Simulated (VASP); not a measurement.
Wanted: the native input for a VASP 6.6.1 run.

```
Task                   : single point
Functional             : PBE
Potentials or basis    : VASP PAW PBE potentials, release 64 (Mg_sv, N, O)
Cutoff                 : 620 eV
k mesh                 : 2 × 2 × 1
Occupations            : fermi-dirac, width 0.05 eV
Spin                   : no spin polarisation
Dipole correction      : no
Further INCAR settings : ALGO = Normal; EDIFF = 1e-06; NBANDS = 78; NELMDL = -8
```

The structure of Mg12NO lies in POSCAR:

```
Mg12NO
1.0
    6.4200000000      0.0000000000      0.0000000000
    3.2100000000      5.5598830000      0.0000000000
    0.0000000000      0.0000000000     18.2130400000
Mg N O
12 1 1
Direct
    0.0000000000      0.0000000000      0.0549057159
    0.5000000000      0.0000000000      0.0549057159
    0.0000037321      0.4999925358      0.0549057159
    0.5000037321      0.4999925358      0.0549057159
   -0.2359302250      0.4222031291      0.1871406421
    0.2675949114      0.4316637598      0.2012623922
   -0.2622201928      0.9245338436      0.1970071992
    0.2371405002      0.9862797473      0.2133251780
   -0.0360969385      0.0064929424      0.3445223862
    0.4142510790      0.0050180912      0.3660893514
   -0.0829939887      0.5725300335      0.3317787695
    0.4618578730      0.5454431325      0.3408711561
    0.5417205091      0.2398611625      0.4315095119
    0.5296041338      0.2490160315      0.4984835041
```

One way to write it, as run:

INCAR

```
SYSTEM = Mg12NO
ALGO = Normal
EDIFF = 1E-6
ENCUT = 620
GGA = PE
GGA_COMPAT = .FALSE.
ISIF = 2
ISMEAR = -1
LASPH = .TRUE.
LCHARG = .FALSE.
LREAL = .FALSE.
LWAVE = .FALSE.
NBANDS = 78
NELM = 120
NELMDL = -8
PREC = Accurate
SIGMA = 0.05
```

KPOINTS

```
k-points
0
G
  2 2 1
  0 0 0
```

Potentials or basis: VASP PAW PBE potentials, release 64 (Mg_sv, N, O).

Command:

```sh
$ cat potpaw_PBE.64/Mg_sv/POTCAR potpaw_PBE.64/N/POTCAR potpaw_PBE.64/O/POTCAR > POTCAR
$ mpirun -np 1 vasp_std > vasp.out
```

It gave:

The largest force is 1.481 eV/Å and the band gap on the k mesh is zero (an odd number of electrons rules out a gap without spin polarisation).

Caveat: the k points lie up to 0.57 Å⁻¹ apart, too coarse for converged energies and pressures of a metal; the standard files for N, O and F lose accuracy on very short bonds; there is no dipole correction, which matters where the two faces differ.

Run time: 13 min on 1 thread of Intel(R) Xeon(R) Platinum 8259CL CPU @ 2.50GHz (Skylake/Cascade Lake) (shared host), peak memory 0.9 GiB.
